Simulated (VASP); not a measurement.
# WS2 (P6_3/mmc) in VASP: notebook, part 2 of 2

VASP 6.6.1.

## 3. Relaxation of the atoms, PBEsol (strain along c alone, the other axes held: -4.0 %)

INCAR reads:

```
ALGO     = Normal         # electronic algorithm
EDIFF    = 1E-6           # SCF threshold, eV
EDIFFG   = -0.008         # ionic threshold
ENCUT    = 520            # plane-wave cutoff, eV
GGA      = PS             # functional
IBRION   = 2              # ionic algorithm
ISIF     = 2              # what is computed and relaxed
ISMEAR   = 0              # smearing method
LASPH    = T              # aspherical terms in the spheres
LCHARG   = F              # write CHGCAR
LREAL    = F              # projectors in reciprocal space
LWAVE    = F              # write WAVECAR
NELM     = 100            # most SCF steps
NSW      = 60             # ionic steps
PREC     = Accurate       # precision mode
SIGMA    = 0.02           # smearing width, eV
```

KPOINTS reads:

```
k-points
0
Gamma
  12 12 2
```

POSCAR reads:

```
WS2
1.0
    3.1460836903      0.0000000000      0.0000000000
   -1.5730418452      2.7245883983      0.0000000000
    0.0000000000      0.0000000000     12.1964218704
W S
2 4
Direct
    0.3333333333      0.6666666667      0.2500000000
    0.6666666667      0.3333333333      0.7500000000
    0.3333333333      0.6666666667      0.6241725630
    0.6666666667      0.3333333333      0.1241725630
    0.3333333333      0.6666666667      0.8758274370
    0.6666666667      0.3333333333      0.3758274370
```

Potentials or basis: VASP PAW PBE potentials, release 64 (W_sv, S).

Command:

```console
$ cat potpaw_PBE.64/W_sv/POTCAR potpaw_PBE.64/S/POTCAR > POTCAR
$ mpirun -np 1 vasp_std > vasp.out
```

Run time: 7.9 min. Hardware: 1 thread of Oxide Virtual Turin-like, shared host; peak memory 0.25 GiB.

It converged, with:

| Property | Result |
| --- | --- |
| Free energy | -50.5381 eV |
| Energy gained by relaxing | 7.1 meV/atom |
| Ionic steps | 3 |
| Pressure after relaxing | 0.7 GPa |
| Band gap on the k mesh | 0.90 eV (least direct gap 1.83 eV) |

Stress tensor (GPa, compression positive):
```
0.32 0.00 0.00
0.00 0.32 0.00
0.00 0.00 1.32
```

The path:
```csv
step,energy change (eV),largest force (eV/Å),pressure (GPa)
1,0.0000,0.6833,4.26
2,-0.0425,0.0285,0.50
3,-0.0426,0.0005,0.65
```

Final structure:
```yaml
crystal:
  lattice:
    - [3.14608, 0.00000, 0.00000]
    - [-1.57304, 2.72459, 0.00000]
    - [0.00000, 0.00000, 12.19642]
  atoms:
    - { symbol: W, position: [0.33333, 0.66667, 0.25000] }
    - { symbol: W, position: [0.66667, 0.33333, 0.75000] }
    - { symbol: S, position: [0.33333, 0.66667, 0.62158] }
    - { symbol: S, position: [0.66667, 0.33333, 0.12158] }
    - { symbol: S, position: [0.33333, 0.66667, 0.87842] }
    - { symbol: S, position: [0.66667, 0.33333, 0.37842] }
```

Levels at points of the mesh, in eV from the valence-band top:
```tsv
k point	band 22	band 23	band 24	band 25	band 26	band 27	band 28	band 29	band 30	band 31
(0.00, 0.00, 0.00)	-2.23	-2.23	-1.46	-1.31	0.00	2.29	2.29	2.30	2.30	2.36
(0.50, 0.00, 0.00)	-2.79	-2.01	-1.79	-1.78	-1.58	2.30	2.35	2.55	2.90	3.06
(0.00, 0.00, 0.50)	-2.26	-2.26	-2.26	-0.32	-0.32	2.28	2.28	2.28	2.28	2.48
(0.50, 0.00, 0.50)	-2.94	-1.89	-1.89	-1.67	-1.67	2.32	2.32	2.76	2.76	3.38
```

Caveat: the cell differs from its parent crystal (strain along c alone, the other axes held: -4.0 %); the PAW data sets were made with another functional, which shifts forces and pressure a little; spin-orbit coupling is left out, which moves the levels of the heavy elements; this functional lacks dispersion, which binds the layers, so the pressure and a relaxed spacing across them are unreliable. A k mesh can miss the band edges.

## 4. Relaxation of the atoms, PBEsol (strain along c alone, the other axes held: +2.0 %)

INCAR reads:

```
ALGO = Normal ; EDIFF = 1E-6
EDIFFG = -0.008 ; ENCUT = 520
GGA = PS ; IBRION = 2
ISIF = 2 ; ISMEAR = 0
LASPH = T ; LCHARG = F
LREAL = F ; LWAVE = F
NELM = 100 ; NSW = 60
PREC = Accurate ; SIGMA = 0.02
```

KPOINTS is that of step 3.

POSCAR reads:

```
WS2
1.0
    3.1460836903      0.0000000000      0.0000000000
   -1.5730418452      2.7245883983      0.0000000000
    0.0000000000      0.0000000000     12.9586982373
W S
2 4
Direct
    0.3333333333      0.6666666667      0.2500000000
    0.6666666667      0.3333333333      0.7500000000
    0.3333333333      0.6666666667      0.6266015054
    0.6666666667      0.3333333333      0.1266015054
    0.3333333333      0.6666666667      0.8733984946
    0.6666666667      0.3333333333      0.3733984946
```

Command:

```console
$ cat potpaw_PBE.64/W_sv/POTCAR potpaw_PBE.64/S/POTCAR > POTCAR
$ mpirun -np 1 vasp_std > vasp.out
```

Wall time 3.2 min (1 thread of Oxide Virtual Turin-like, shared host); peak memory 0.25 GiB.

Results (log left out):

```
Free energy               : -50.5521 eV
Energy gained by relaxing : 5.9 meV/atom
Ionic steps               : 3
Pressure after relaxing   : -0.1 GPa
Band gap on the k mesh    : 1.22 eV (least direct gap 1.89 eV)
```

Stress tensor (GPa, compression positive):
```
-0.02  0.00  0.00
 0.00 -0.02  0.00
 0.00  0.00 -0.34
```

The path:
| step | energy change (eV) | largest force (eV/Å) | pressure (GPa) |
| --- | --- | --- | --- |
| 1 | 0.0000 | 0.5858 | -3.19 |
| 2 | -0.0355 | 0.0354 | -0.32 |
| 3 | -0.0357 | 0.0002 | -0.13 |

Final structure:
```
W S
1.0
     3.14608    0.00000    0.00000
    -1.57304    2.72459    0.00000
     0.00000    0.00000   12.95870
W S
2 4
Direct
  0.33333 0.66667 0.25000
  0.66667 0.33333 0.75000
  0.33333 0.66667 0.62892
  0.66667 0.33333 0.12892
  0.33333 0.66667 0.87108
  0.66667 0.33333 0.37108
```

Levels at points of the mesh, in eV from the valence-band top:
```tsv
k point	band 22	band 23	band 24	band 25	band 26	band 27	band 28	band 29	band 30	band 31
(0.00, 0.00, 0.00)	-1.99	-1.99	-1.72	-1.02	0.00	2.55	2.55	2.55	2.55	2.67
(0.50, 0.00, 0.00)	-2.60	-1.68	-1.57	-1.47	-1.38	2.56	2.58	2.85	3.09	3.35
(0.00, 0.00, 0.50)	-2.00	-2.00	-2.00	-0.32	-0.32	2.55	2.55	2.55	2.55	2.72
(0.50, 0.00, 0.50)	-2.67	-1.62	-1.62	-1.42	-1.42	2.57	2.57	2.98	2.98	3.60
```

Caveat: the cell differs from its parent crystal (strain along c alone, the other axes held: +2.0 %); the PAW data sets were made with another functional, which shifts forces and pressure a little; spin-orbit coupling is left out, which moves the levels of the heavy elements; this functional lacks dispersion, which binds the layers, so the pressure and a relaxed spacing across them are unreliable. A k mesh can miss the band edges.

## 5. Relaxation of the atoms, PBEsol (strain along c alone, the other axes held: +4.0 %)

INCAR reads:

```
SYSTEM = WS2
  PREC = Accurate
  ENCUT = 520
  EDIFF = 1E-7
  ISMEAR = 0
  SIGMA = 0.02
  LREAL = .False.
  LASPH = .True.
  NELM = 100
  ALGO = Normal
  ISIF = 2
  LWAVE = .False.
  LCHARG = .False.
  GGA = PS
  IBRION = 2
  NSW = 60
  EDIFFG = -0.008
  KPAR = 4
```

KPOINTS reads:

```
regular mesh
0
Gamma
  12 12 2
  0 0 0
```

POSCAR reads:

```
WS2
1.0
    3.1460836903      0.0000000000      0.0000000000
   -1.5730418452      2.7245883983      0.0000000000
    0.0000000000      0.0000000000     13.2127903596
W S
2 4
Direct
    0.3333333333      0.6666666667      0.2500000000
    0.6666666667      0.3333333333      0.7500000000
    0.3333333333      0.6666666667      0.6290137468
    0.6666666667      0.3333333333      0.1290137468
    0.3333333333      0.6666666667      0.8709862532
    0.6666666667      0.3333333333      0.3709862532
```

Command:

```console
$ cat potpaw_PBE.64/W_sv/POTCAR potpaw_PBE.64/S/POTCAR > POTCAR
$ mpirun -np 4 vasp_std > vasp.out
```

It took 1.7 min on 4 MPI ranks of Oxide Virtual Turin-like, shared host; peak memory 0.27 GiB.

The run converged. Its results:

- Free energy: -50.5474 eV
- Energy gained by relaxing: 5.7 meV/atom
- Ionic steps: 3
- Pressure after relaxing: -0.2 GPa
- Band gap on the k mesh: 1.31 eV (least direct gap 1.90 eV)

Stress tensor (GPa, compression positive):
```
-0.05  0.00  0.00
 0.00 -0.05  0.00
 0.00  0.00 -0.48
```

Step by step:
```
step  energy change (eV)  largest force (eV/Å)  pressure (GPa)
   1              0.0000                0.5725           -3.15
   2             -0.0340                0.0358           -0.37
   3             -0.0341                0.0001           -0.19
```

Final structure:
```xyz
6
Lattice="3.1461 0.0000 0.0000 -1.5730 2.7246 0.0000 0.0000 0.0000 13.2128" Properties=species:S:1:pos:R:3 pbc="T T T"
W     0.0000    1.8164    3.3032
W     1.5730    0.9082    9.9096
S     0.0000    1.8164    8.3404
S     1.5730    0.9082    1.7340
S     0.0000    1.8164   11.4788
S     1.5730    0.9082    4.8724
```

Levels at points of the mesh, in eV from the valence-band top:
```tsv
k point	band 24	band 25	band 26	band 27	band 28	band 29
(0.00, 0.00, 0.00)	-1.78	-0.92	0.00	2.61	2.61	2.62
(0.50, 0.00, 0.00)	-1.52	-1.39	-1.32	2.63	2.65	2.93
(0.00, 0.00, 0.50)	-1.93	-0.31	-0.31	2.61	2.61	2.61
(0.50, 0.00, 0.50)	-1.56	-1.35	-1.35	2.64	2.64	3.05
```

Caveat: the cell differs from its parent crystal (strain along c alone, the other axes held: +4.0 %); the PAW data sets were made with another functional, which shifts forces and pressure a little; spin-orbit coupling is left out, which moves the levels of the heavy elements; this functional lacks dispersion, which binds the layers, so the pressure and a relaxed spacing across them are unreliable. A k mesh can miss the band edges.

## 6. Overview

```tsv
cell	gap on the mesh (eV)	pressure (GPa)
atoms relaxed from a = 3.146, b = 3.146, c = 12.451 Å, angles 90.0, 90.0, 120.0°, 6 atoms, atomic positions A	1.01	0.2
atoms relaxed from a = 3.146, b = 3.146, c = 12.196 Å, angles 90.0, 90.0, 120.0°, 6 atoms, atomic positions B	0.90	0.7
atoms relaxed from a = 3.146, b = 3.146, c = 12.959 Å, angles 90.0, 90.0, 120.0°, 6 atoms, atomic positions A	1.22	-0.1
atoms relaxed from a = 3.146, b = 3.146, c = 13.213 Å, angles 90.0, 90.0, 120.0°, 6 atoms, atomic positions C	1.31	-0.2
```

Alike in all rows: task relaxation of the atoms; level PBEsol; potentials or basis VASP PAW PBE potentials, release 64 (W_sv, S); no spin polarisation; k mesh 12 × 12 × 2; cutoff (eV) 520; smearing gaussian 0.02 eV.

Caveats: the PAW data sets were made with another functional, which shifts forces and pressure a little; spin-orbit coupling is left out, which moves the levels of the heavy elements; this functional lacks dispersion, which binds the layers, so the pressure and a relaxed spacing across them are unreliable.

Absolute energies hang on the potentials; compare differences alone.
